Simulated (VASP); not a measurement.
A run of VASP 6.6.1 is set up as follows.

File INCAR:

```
SYSTEM = GaSb
PREC = Accurate
ENCUT = 520
EDIFF = 1E-7
ISMEAR = 0
SIGMA = 0.15
LREAL = .False.
LASPH = .True.
NELM = 80
ALGO = Normal
ISIF = 2
LWAVE = .False.
LCHARG = .False.
NBANDS = 16
```

Contents of KPOINTS:

```
regular mesh
0
Gamma
  16 16 16
  0 0 0
```

The input POSCAR:

```
GaSb
1.0
   -1.7256287658      2.6433457193      2.3835103098
    1.7256287658     -2.6433457193      2.3835103098
    1.7256287658      2.6433457193     -2.3835103098
Ga Sb
1 1
Direct
    0.0000000000      0.0000000000      0.0000000000
    0.5000000000      0.5000000000      0.0000000000
```

Potentials or basis: VASP PAW LDA potentials, release 64 (Ga_d, Sb).

Command:

```sh
$ cat potpaw_LDA.64/Ga_d/POTCAR potpaw_LDA.64/Sb/POTCAR > POTCAR
$ mpirun -np 1 vasp_std > vasp.out
```

Problem. Estimate the band gap on the k mesh.

Solution. Zero (bands 9 and 10 overlap by 5.91 eV).

Problem. Estimate the pressure.

Solution. 11.7 GPa.

Stress tensor (GPa, compression positive):
```
-5.46  0.00  0.00
 0.00 -6.21  0.00
 0.00  0.00 46.66
```

Caveat: the cell differs from its parent crystal (strain +e along x and -e along y +0.0200, strain +e along z and -e/2 along x and y -0.1500); the stress differs along the axes, from -6 to 47 GPa; spin-orbit coupling is left out, which moves the levels of the heavy elements.

Run time: the LDA single point behind this (2 atoms in its input) took 5.6 min (wall time) on one MPI rank of AMD EPYC 7R43 (Zen 3). The host was shared, so the time is rough.
